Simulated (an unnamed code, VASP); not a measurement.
# One calculation of Rb, two programs

File INCAR:

```
SYSTEM = Rb
PREC = Accurate ; ENCUT = 520
EDIFF = 1E-6 ; ISMEAR = -1
SIGMA = 0.1 ; LREAL = .FALSE.
LASPH = .TRUE. ; NELM = 60
ALGO = Normal ; ISIF = 2
LWAVE = .FALSE. ; LCHARG = .FALSE.
GGA = RE ; NBANDS = 16
```

KPOINTS

```
regular mesh
0
G
  6 6 6
  0 0 0
```

The input POSCAR:

```
Rb
1.0
    0.0000000000      5.2418457028      5.2418457028
    5.2418457028      0.0000000000      5.2418457028
    5.2418457028      5.2418457028      0.0000000000
Rb
2
Direct
    0.1250000000      0.1250000000      0.1250000000
    0.8750000000      0.8750000000      0.8750000000
```

Input for the unnamed code:

```yaml
crystal:
  lattice:
    - [0.0, 5.2418457028, 5.2418457028]
    - [5.2418457028, 0.0, 5.2418457028]
    - [5.2418457028, 5.2418457028, 0.0]
  atoms:
    - { symbol: Rb, position: [0.125, 0.125, 0.125] }
    - { symbol: Rb, position: [0.875, 0.875, 0.875] }
hamiltonian:
  xc: revpbe
  pseudopotentials:
    kind: paw
    paw:
      Rb: "pseudopotentials/Rb.paw"
basis:
  ecutwfc: 420
  fft_grid_basis: typed
kpoints:
  mp_grid: { grid: [6, 6, 6], shift: [0, 0, 0] }
magnetization:
  spin_polarized: false
scf:
  occupations: { method: fermi_dirac, width: 0.1 }
  lower_state_search: "off"
output:
  stress: true
```

Alike in both runs: task single point; functional revPBE; k mesh 6 × 6 × 6; occupations fermi-dirac, width 0.1 eV; no spin polarisation.

|  | VASP | unnamed code |
| --- | --- | --- |
| version | VASP 6.6.1 | unnamed code |
| potentials or method | VASP PAW PBE potentials, release 64 (Rb_sv) | plane waves (420 eV) with PAW, scalar-relativistic |
| plane-wave cutoff (eV) | 520 | 420 |
| valence electrons in the cell | 18 | 18 |

|  | VASP | unnamed code | unnamed code less VASP |
| --- | --- | --- | --- |
| pressure (GPa) | 0.1 | 0.1 | 0.00 |

VASP's potentials were made for PBE, not for revPBE.
